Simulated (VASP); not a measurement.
B16CN16O: single point with PBE

The system is B16CN16O, a slab with vacuum.

```
B N C O
1.0
    10.04000    0.00000    0.00000
    -5.02000    8.69490    0.00000
     0.00000    0.00000   11.00000
B N C O
16 16 1 1
Cartesian
  -0.0017 0.0033 0.8878
  -1.2569 2.1771 0.8888
  -2.5117 4.3507 0.8868
  -3.7662 6.5240 0.8856
  2.5084 0.0030 0.8863
  1.2532 2.1770 0.8883
  -0.0020 4.3507 0.8883
  -1.2569 6.5242 0.8868
  5.0182 0.0031 0.8880
  3.7633 2.1769 0.8876
  2.5082 4.3506 0.8878
  1.2530 6.5243 0.8888
  7.5281 0.0033 0.8891
  6.2733 2.1770 0.8880
  5.0185 4.3506 0.8861
  3.7633 6.5242 0.8878
  1.2533 0.7278 0.8880
  -0.0018 2.9015 0.8886
  -1.2568 5.0752 0.8868
  -2.5117 7.2490 0.8839
  3.7633 0.7278 0.8873
  2.5082 2.9015 0.8880
  1.2532 5.0752 0.8887
  -0.0018 7.2489 0.8881
  6.2733 0.7277 0.8887
  5.0182 2.9015 0.8873
  3.7632 5.0752 0.8869
  2.5083 7.2489 0.8897
  8.7832 0.7277 0.8892
  7.5282 2.9015 0.8880
  6.2732 5.0751 0.8839
  5.0184 7.2489 0.8875
  5.2972 6.6136 4.5694
  4.4400 7.0560 5.1679
```

```
Program             : VASP 6.6.1
Task                : single point
Functional          : PBE
Potentials or basis : VASP PAW PBE potentials, release 64 (B, N, C, O)
Cutoff              : 520 eV
k mesh              : 1 × 1 × 1
Occupations         : gaussian, width 0.05 eV
Spin                : no spin polarisation
```

* Largest force: 0.947 eV/Å
* Band gap on the k mesh: 4.60 eV

Forces on the atoms (eV/Å):
```
B    0.002 -0.004 -0.003
B   -0.002 -0.001  0.001
B   -0.012  0.005  0.000
B    0.000 -0.009  0.017
B   -0.001 -0.007  0.003
B    0.000 -0.004  0.000
B    0.000  0.000  0.000
B   -0.005  0.003 -0.003
B    0.001 -0.001  0.001
B    0.003 -0.002  0.000
B   -0.003 -0.001  0.000
B    0.003  0.001  0.003
B    0.000 -0.003  0.002
B    0.001  0.000  0.001
B    0.017  0.004  0.003
B    0.000  0.006 -0.011
N   -0.002  0.005 -0.001
N    0.000  0.001  0.000
N    0.004  0.000  0.002
N    0.003  0.001 -0.001
N    0.000  0.002 -0.001
N   -0.001  0.003  0.000
N    0.000 -0.001 -0.001
N    0.000  0.000  0.000
N   -0.001  0.001 -0.001
N   -0.003 -0.001 -0.001
N   -0.004  0.001  0.009
N    0.001 -0.001  0.000
N    0.001  0.002  0.001
N    0.002 -0.002 -0.001
N    0.001 -0.002 -0.012
N   -0.009  0.005 -0.002
C    0.716 -0.369 -0.498
O   -0.714  0.369  0.493
```

Levels at points of the mesh, in eV from the valence-band top:
| k point | band 66 | band 67 | band 68 | band 69 | band 70 | band 71 | band 72 | band 73 |
| --- | --- | --- | --- | --- | --- | --- | --- | --- |
| (0.00, 0.00, 0.00) | -0.21 | 0.00 | 0.00 | 0.00 | 4.60 | 4.62 | 5.50 | 5.69 |

Wall time 8 min on 1 thread of Intel Xeon 8481C, on a shared host, peak memory 1 GiB.

Caveat: the k points lie up to 0.72 Å⁻¹ apart; there is no dipole correction, which matters where the two faces differ.
